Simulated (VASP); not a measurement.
# TiO (C2/m) in VASP: single point with LDA

Aim: the single point of TiO with LDA.

Everything below comes from runs of VASP 6.6.1. Logs are shortened: lines on timing, memory, paths and dates and some standing lists are left out, and cuts for length are marked.

**1. The cell of the first run**

The structure is monoclinic, space group C2/m (No. 12). Conventional cell: a = 9.121 Å, b = 4.085 Å, c = 5.708 Å, α = 90.00°, β = 107.40°, γ = 90.00°. Ti (site symmetry 2/m) has 4 O at 2.00 to 2.05 Å within 2.7 Å. Within 3.0 Å of Ti (site symmetry m) lie 5 O at 2.02 to 2.06 Å and 9 Ti at 2.78 to 2.92 Å. Ti (site symmetry m) has 5 O at 1.95 to 2.11 Å within 2.6 Å. O (site symmetry m) has 5 Ti at 2.00 to 2.11 Å and 9 O at 2.80 to 2.94 Å within 3.0 Å. Within 3.0 Å of O (site symmetry m) lie 5 Ti at 2.04 to 2.07 Å and 10 O at 2.80 to 2.94 Å. O (site symmetry 2/m) has 4 Ti at 1.95 to 2.02 Å within 2.6 Å.

**2. Single point, LDA**

Input file INCAR:

```
PREC = Accurate
ENCUT = 600
EDIFF = 1E-6
ISMEAR = 0
SIGMA = 0.1
LREAL = False
LASPH = True
NELM = 120
ALGO = Normal
ISIF = 2
LWAVE = False
LCHARG = False
GGA = CA
NBANDS = 56
GGA_COMPAT = False
```

Input file KPOINTS:

```
regular mesh
0
Gamma
  6 6 4
```

Input file POSCAR:

```
TiO
1.0
    4.5603070706     -2.0426138641      0.0065376411
    4.5603070706      2.0426138641      0.0065376411
   -1.7143161976      0.0000000000      5.4440906027
Ti O
5 5
Direct
    0.0000000000      0.0000000000      0.5000000000
    0.3337671408      0.3337671408      0.1677015400
    0.6662328592      0.6662328592      0.8322984600
    0.3468565158      0.3468565158      0.6766981980
    0.6531434842      0.6531434842      0.3233018020
    0.1687342728      0.1687342728      0.3415838062
    0.8312657272      0.8312657272      0.6584161938
    0.1684050612      0.1684050612      0.8312677615
    0.8315949388      0.8315949388      0.1687322385
    0.5000000000      0.5000000000      0.0000000000
```

Potentials or basis: VASP PAW LDA potentials, release 64 (Ti_sv, O).

Started as:

```console
$ cat potpaw_LDA.64/Ti_sv/POTCAR potpaw_LDA.64/O/POTCAR > POTCAR
$ mpirun -np 1 vasp_std > vasp.out
```

OUTCAR:

```text
PREC = Accurate
   ENCUT = 600
   EDIFF = 1E-6
   ISMEAR = 0
   LREAL = False
   LASPH = True
   NELM = 120
   ISIF = 2
   GGA = CA

 ion  position               nearest neighbor table
   1  0.000  0.000  0.500-   6 2.00   7 2.00   8 2.05   9 2.05   5 2.83   5 2.83   4 2.83   4 2.83
                             2 2.89   3 2.89   2 2.89   3 2.89
   2  0.334  0.334  0.168-  10 2.02   6 2.04   9 2.04   9 2.04   8 2.06   5 2.78   4 2.84   4 2.87
                             1 2.89   1 2.89   3 2.90   3 2.90
   3  0.666  0.666  0.832-  10 2.02   7 2.04   8 2.04   8 2.04   9 2.06   4 2.78   5 2.84   5 2.87
                             1 2.89   1 2.89   2 2.90   2 2.90
   4  0.347  0.347  0.677-  10 1.95   7 2.05   7 2.05   8 2.07   6 2.11   3 2.78   1 2.83   1 2.83
                             2 2.84   2 2.87
   5  0.653  0.653  0.323-  10 1.95   6 2.05   6 2.05   9 2.07   7 2.11   2 2.78   1 2.83   1 2.83
                             3 2.84   3 2.87
   6  0.169  0.169  0.342-   1 2.00   2 2.04   5 2.05   5 2.05   4 2.11
   7  0.831  0.831  0.658-   1 2.00   3 2.04   4 2.05   4 2.05   5 2.11
   8  0.168  0.168  0.831-   3 2.04   3 2.04   1 2.05   2 2.06   4 2.07
   9  0.832  0.832  0.169-   2 2.04   2 2.04   1 2.05   3 2.06   5 2.07
  10  0.500  0.500  0.000-   4 1.95   5 1.95   2 2.02   3 2.02

  LATTYP: Found a base centered monoclinic cell.
 ALAT       =     9.1206235135
 B/A-ratio  =     0.4479110142
 C/A-ratio  =     0.6257934766
 COS(beta)  =    -0.2989876361

  Lattice vectors:

 A1 = (   4.5603070706,  -2.0426138641,   0.0065376411)
 A2 = (   4.5603070706,   2.0426138641,   0.0065376411)
 A3 = (  -1.7143161976,   0.0000000000,   5.4440906027)

Analysis of symmetry for initial positions (statically):
=====================================================================
 Subroutine PRICEL returns:
 Original cell was already a primitive cell.

 Routine SETGRP: Setting up the symmetry group for a
 base centered monoclinic supercell.

 Subroutine GETGRP returns: Found  4 space group operations
 (whereof  4 operations were pure point group operations)
 out of a pool of  4 trial point group operations.

The static configuration has the point symmetry C_2h.

Analysis of symmetry for dynamics (positions and initial velocities):
=====================================================================
 Subroutine PRICEL returns:
 Original cell was already a primitive cell.

 Routine SETGRP: Setting up the symmetry group for a
 base centered monoclinic supercell.

 Subroutine GETGRP returns: Found  4 space group operations
 (whereof  4 operations were pure point group operations)
 out of a pool of  4 trial point group operations.

The dynamic configuration has the point symmetry C_2h.

 Subroutine INISYM returns: Found  4 space group operations
 (whereof  4 operations are pure point group operations),
 and found     1 'primitive' translations

----------------------------------------------------------------------------------------

                                     Primitive cell

  volume of cell :     101.4686

  direct lattice vectors                    reciprocal lattice vectors
     4.560307071 -2.042613864  0.006537641     0.109592266 -0.244784396  0.034510042
     4.560307071  2.042613864  0.006537641     0.109592266  0.244784396  0.034510042
    -1.714316198  0.000000000  5.444090603    -0.000263212  0.000000000  0.183602523

  length of vectors
     4.996870492  4.996870492  5.707626697     0.270408595  0.270408595  0.183602712

  position of ions in fractional coordinates (direct lattice)
     0.000000000  0.000000000  0.500000000
     0.333767141  0.333767141  0.167701540
     0.666232859  0.666232859  0.832298460
     0.346856516  0.346856516  0.676698198
     0.653143484  0.653143484  0.323301802
     0.168734273  0.168734273  0.341583806
     0.831265727  0.831265727  0.658416194
     0.168405061  0.168405061  0.831267762
     0.831594939  0.831594939  0.168732238
     0.500000000  0.500000000  0.000000000

  ion indices of the primitive-cell ions
   primitive index   ion index
                 1           1
                 2           2
                 3           3
                 4           4
                 5           5
                 6           6
                 7           7
                 8           8
                 9           9
                10          10

----------------------------------------------------------------------------------------

 KPOINTS: regular mesh

Automatic generation of k-mesh.
 Grid dimensions read from file:
 generate k-points for:    6    6    4

 Generating k-lattice:

  Cartesian coordinates                     Fractional coordinates (reciprocal lattice)
     0.018265378 -0.040797399  0.005751674     0.166666667  0.000000000 -0.000000000
     0.018265378  0.040797399  0.005751674     0.000000000  0.166666667 -0.000000000
    -0.000065803  0.000000000  0.045900631     0.000000000  0.000000000  0.250000000

  Length of vectors
     0.045068099  0.045068099  0.045900678

  Shift w.r.t. Gamma in fractional coordinates (k-lattice)
     0.000000000  0.000000000  0.000000000

 Subroutine IBZKPT returns following result:
 ===========================================

 Found     47 irreducible k-points:

 Following reciprocal coordinates:
            Coordinates               Weight
  0.000000  0.000000  0.000000      1.000000
  0.166667  0.000000  0.000000      4.000000
  0.333333  0.000000 -0.000000      4.000000
  0.500000  0.000000  0.000000      2.000000
  0.166667  0.166667  0.000000      2.000000
  0.333333  0.166667  0.000000      4.000000
[... 16 lines left out ...]
 -0.333333  0.166667  0.250000      4.000000
 -0.166667  0.166667  0.250000      4.000000
 [... further k-points ...]
   k-points           NKPTS =     47   k-points in BZ     NKDIM =     47   number of bands    NBANDS=     56
   number of dos      NEDOS =    301   number of ions     NIONS =     10
   total plane-waves  NPLWV =  76800
   dimension x,y,z NGX =    40 NGY =   40 NGZ =   48
   dimension x,y,z NGXF=    80 NGYF=   80 NGZF=   96
   ions per type =               5   5
   NGX,Y,Z   is equivalent  to a cutoff of  13.31, 13.31, 13.98 a.u.
   NGXF,Y,Z  is equivalent  to a cutoff of  26.62, 26.62, 27.96 a.u.
 SYSTEM =  unknown system
   PREC   = accura    normal or accurate (medium, high low for compatibility)
   ISTART =      0    job   : 0-new  1-cont  2-samecut
   ICHARG =      2    charge: 1-file 2-atom 10-const
   ISPIN  =      1    spin polarized calculation?
   LNONCOLLINEAR =      F non collinear calculations
   LSORBIT =      F    spin-orbit coupling
   LASPH  =      T    aspherical Exc in radial PAW
   ENCUT  =  600.0 eV  44.10 Ry    6.64 a.u.   9.98  9.98 11.40*2*pi/ulx,y,z
   NELM   =    120;   NELMIN=  2; NELMDL= -5     # of ELM steps
   EDIFF  = 0.1E-05   stopping-criterion for ELM
   LREAL  =      F    real-space projection
   EDIFFG = 0.1E-04   stopping-criterion for IOM
   NSW    =      0    number of steps for IOM
   IBRION =     -1    ionic relax: 0-MD 1-quasi-New 2-CG
   NFREE  =      0    steps in history (QN), initial steepest desc. (CG)
   ISIF   =      2    stress and relaxation
   ISYM   =      2    0-nonsym 1-usesym 2-fastsym
   POTIM  = 0.5000    time-step for ionic-motion
   TEBEG  =    0.0;   TEEND  =   0.0 temperature during run
   PSTRESS=    0.0 pullay stress
   NELECT =      90.0000    total number of electrons
   NUPDOWN=      -1.0000    fix difference up-down
   EMIN   =  10.00;   EMAX   =-10.00  energy-range for DOS
   EFERMI =   0.00;   METHOD = LEGACY
   ISMEAR =     0;   SIGMA  =   0.10  broadening in eV -4-tet -1-fermi 0-gaus
   EFERMI_NEDOS =   21; number of points for ismear=-14 and -15
   IALGO  =     38    algorithm
   IMIX   =      4    mixing-type and parameters
     AMIX     =   0.40;   BMIX     =  1.00
     AMIX_MAG =   1.60;   BMIX_MAG =  1.00
  volume/ion in A,a.u.               =      10.15        68.47
  Fermi-wavevector in a.u.,A,eV,Ry     =   1.572939  2.972423 33.662661  2.474136
  Thomas-Fermi vector in A             =   2.674298
   LORBIT       =      0    0 simple, 1 ext, 2 COOP (PROOUT), +10 PAW based schemes
   GGA     = CA    functional components
   LHFCALC =     F    Hartree Fock is set to
   AEXX    =    0.0000 exact exchange contribution
   IVDW    =     0    specifies the selected vdW correction
   LEPSILON=     F    determine dielectric tensor
   LRPA    =     F    only Hartree local field effects (RPA)
 non-spin polarized calculation
 Gauss-broadening in eV      SIGMA  =   0.10
  energy-cutoff  :      600.00
  volume of cell :      101.47
 maximum number of plane-waves:      3412
   NGX = 19   NGY = 19   NGZ = 23

 number of electron      90.0000010 magnetization

 Free energy of the ion-electron system (eV)
  ---------------------------------------------------
  ext. energy  EPLUGINS =         0.00000000
  ---------------------------------------------------
  free energy    TOTEN  =       -98.68123999 eV

  energy without entropy =      -98.65759825  energy(sigma->0) =      -98.66941912

 E-fermi :  10.0308     XC(G=0): -12.8931

 val. band max:       10.0294420641   @ k =   0.5000   0.3333   0.5000
 cond. band min:      10.0402971238   @ k =  -0.1667  -0.1667   0.2500
 fundamental gap:      0.0108550597
 Fermi energy:        10.0307978789

 k-point     1 :       0.0000    0.0000    0.0000
  band No.  band energies     occupation
      1     -46.9246      2.00000
      2     -46.8249      2.00000
      3     -46.7510      2.00000
      4     -46.7481      2.00000
      5     -46.3064      2.00000
      6     -24.1037      2.00000
[... 1405 lines left out ...]
     55      12.1756      0.00000
     56      12.4853      0.00000

 [... further k-points ...]

------------------------ aborting loop because EDIFF is reached ----------------------------------------

  FORCE on cell =-STRESS in cart. coord.  units (eV):
  Direction    XX          YY          ZZ          XY          YZ          ZX
  --------------------------------------------------------------------------------------
  -------------------------------------------------------------------------------------
  Total        0.5512413      0.5535160      0.5934641      0.0000000      0.0000000     -0.0296304
  in kB        8.7040351      8.7399527      9.3707283      0.0000000      0.0000000     -0.4678606
  external PRESSURE =       8.9382387 kB  Pullay stress =       0.0000000 kB

 VOLUME and BASIS-vectors are now :
 -----------------------------------------------------------------------------
  energy-cutoff  :      600.00
  volume of cell :      101.47
      direct lattice vectors                 reciprocal lattice vectors
     4.560307071 -2.042613864  0.006537641     0.109592266 -0.244784396  0.034510042
     4.560307071  2.042613864  0.006537641     0.109592266  0.244784396  0.034510042
    -1.714316198  0.000000000  5.444090603    -0.000263212  0.000000000  0.183602523

 POSITION                                       TOTAL-FORCE (eV/Angst)
 -----------------------------------------------------------------------------------
     -0.85716      0.00000      2.72205         0.000000     -0.000000      0.000000
      2.75667      0.00000      0.91735         0.008546      0.000000      0.016261
      4.64963      0.00000      4.53982        -0.008546      0.000000     -0.016261
      2.00347      0.00000      3.68854         0.019956      0.000000     -0.033216
      5.40283      0.00000      1.76862        -0.019956      0.000000      0.033216
      0.95338      0.00000      1.86182        -0.009641      0.000000     -0.020043
      6.45292      0.00000      3.59535         0.009641      0.000000      0.020043
      0.11090      0.00000      4.52770        -0.037770      0.000000      0.003226
      7.29540      0.00000      0.92947         0.037770      0.000000     -0.003226
      4.56031      0.00000      0.00654        -0.000000      0.000000      0.000000
 -----------------------------------------------------------------------------------
    total drift:                                0.000000     -0.000000      0.000000

  FREE ENERGIE OF THE ION-ELECTRON SYSTEM (eV)
  ---------------------------------------------------
  free  energy   TOTEN  =       -98.6812399856 eV

  energy  without entropy=      -98.6575982474  energy(sigma->0) =      -98.66941912
```

Wall time 14 min (1 thread of Intel Xeon 8259CL, shared host); peak memory 0.37 GiB.

What came out:

```
Free energy            : -98.6812 eV
Pressure               : 0.9 GPa
Largest force          : 0.039 eV/Å
Band gap on the k mesh : zero (bands 45 and 46 overlap by 1.06 eV)
```

Forces in eV/Å, atoms in the order of the input:
```
Ti   0.000  0.000  0.000
Ti   0.009  0.000  0.016
Ti  -0.009  0.000 -0.016
Ti   0.020  0.000 -0.033
Ti  -0.020  0.000  0.033
O   -0.010  0.000 -0.020
O    0.010  0.000  0.020
O   -0.038  0.000  0.003
O    0.038  0.000 -0.003
O    0.000  0.000  0.000
```

Caveat: semilocal functionals often make such compounds metallic where correlation or magnetic order opens a gap, which also shifts bond lengths.
